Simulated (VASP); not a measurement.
Set up this calculation in VASP 6.6.1, as the native input.

```
Task                   : single point
Functional             : r2SCAN
Dispersion             : D3(BJ)
Potentials or basis    : VASP PAW PBE potentials, release 64 (Pb_d, Te)
Cutoff                 : 520 eV
k mesh                 : 7 × 7 × 7
Occupations            : fermi-dirac, width 0.05 eV
Spin                   : no spin polarisation
Dipole correction      : no
Further INCAR settings : ALGO = Normal; EDIFF = 1e-07; NBANDS = 17
```

The system is TePb.

```
Pb Te
1.0
     0.00000    3.18733    3.18733
     3.18733    0.00000    3.18733
     3.18733    3.18733    0.00000
Pb Te
1 1
Direct
  0.00000 0.00000 0.00000
  0.50000 0.50000 0.50000
```

The input as run:

POSCAR

```
TePb
1.0
    0.0000000000      3.1873324849      3.1873324849
    3.1873324849      0.0000000000      3.1873324849
    3.1873324849      3.1873324849      0.0000000000
Pb Te
1 1
Direct
    0.0000000000      0.0000000000      0.0000000000
    0.5000000000      0.5000000000      0.5000000000
```

INCAR.step1

```
ALGO = Normal
EDIFF = 1E-4
ENCUT = 520
GGA = PE
ISMEAR = -1
LASPH = True
LCHARG = False
LREAL = False
LWAVE = True
NBANDS = 17
NELM = 80
PREC = Accurate
SIGMA = 0.05
```

INCAR.step2

```
ALGO = Normal
EDIFF = 1E-7
ENCUT = 520
ISIF = 2
ISMEAR = -1
ISTART = 1
IVDW = 12
LASPH = True
LCHARG = False
LMIXTAU = True
LREAL = False
LWAVE = False
METAGGA = R2SCAN
NBANDS = 17
NELM = 80
PREC = Accurate
SIGMA = 0.05
VDW_A1 = 0.49484001
VDW_A2 = 5.73083694
VDW_S6 = 1.0
VDW_S8 = 0.78981345
```

KPOINTS

```
k-points
0
Gamma
  7 7 7
```

Potentials or basis: VASP PAW PBE potentials, release 64 (Pb_d, Te).

Command:

```sh
$ cat potpaw_PBE.64/Pb_d/POTCAR potpaw_PBE.64/Te/POTCAR > POTCAR
$ cp INCAR.step1 INCAR
$ mpirun -np 1 vasp_std > vasp.out
$ cp INCAR.step2 INCAR
$ mpirun -np 1 vasp_std > vasp.out
```

It gave:

| Quantity | Value |
| --- | --- |
| Pressure | 2.7 GPa |
| Dispersion energy per atom | -0.197 eV |

Caveat: the PAW data sets were made with another functional, which shifts forces and pressure a little.

It took 53 s on 1 thread of Intel(R) Xeon(R) 6975P-C (Granite Rapids), on a shared host, peak memory 0.22 GiB.
